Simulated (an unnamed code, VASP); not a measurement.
# Ir: VASP beside the unnamed code

```xyz
4
Lattice="4.4593 0.0000 0.0000 -2.2296 3.8618 0.0000 0.0000 0.0000 7.3764" Properties=species:S:1:pos:R:3 pbc="T T T"
Ir    0.0000    2.5746    0.4650
Ir    2.2296    1.2873    4.1532
Ir    0.0000    2.5746    3.2232
Ir    2.2296    1.2873    6.9115
```

Alike in both runs: task relaxation of cell and atoms; functional LDA; k mesh 6 × 6 × 4; occupations gaussian, width 0.1 eV; no spin polarisation.

|  | VASP | unnamed code |
| --- | --- | --- |
| version | VASP 6.6.1 | unnamed code |
| potentials or method | VASP PAW LDA potentials, release 64 (Ir), cutoff 600 eV | scalar-relativistic, plane waves, PAW |
| valence electrons in the cell | 36 | 68 |

```csv
,VASP,unnamed code,unnamed code less VASP
"gap on the k mesh at the Fermi level, each at its own relaxed structure (eV)",none,none,-
relaxed volume (Å³/atom),20.65,20.63,-0.024
relaxed cell length with the largest relative difference (Å),6.187,6.182,-0.0046
```

LDA's correlation is that of Perdew and Zunger in VASP and of Perdew and Wang (1992) in the unnamed code. A gap of «none» marks a metal or a gap that the smearing closes. VASP's potentials hold 36 valence electrons a cell and the unnamed code's 68, so a difference there can come from the potentials and not from the codes.

Spin-orbit coupling is off throughout. Noted on VASP's run: the volume moved by over 15 %.

Time and hardware:

|  | VASP | unnamed code |
| --- | --- | --- |
| wall time | not given | 11 s |
| run on | 1 core | 1 thread |
| processor | Intel Xeon 8259CL | AMD EPYC 9R45 (Zen 5) |
| launch command | `mpirun -np 1 vasp_std > vasp.out` | `dft run input.yaml --threads 1 --pin off --max-ram 2560MiB --backend cpu --events-out ev --progress --plain --runs-dir out` |

Each time is that of a single run on a host shared with other jobs, which can slow it. The unnamed code's time covers its whole relaxation, of 7 steps. The unnamed code was a development build.
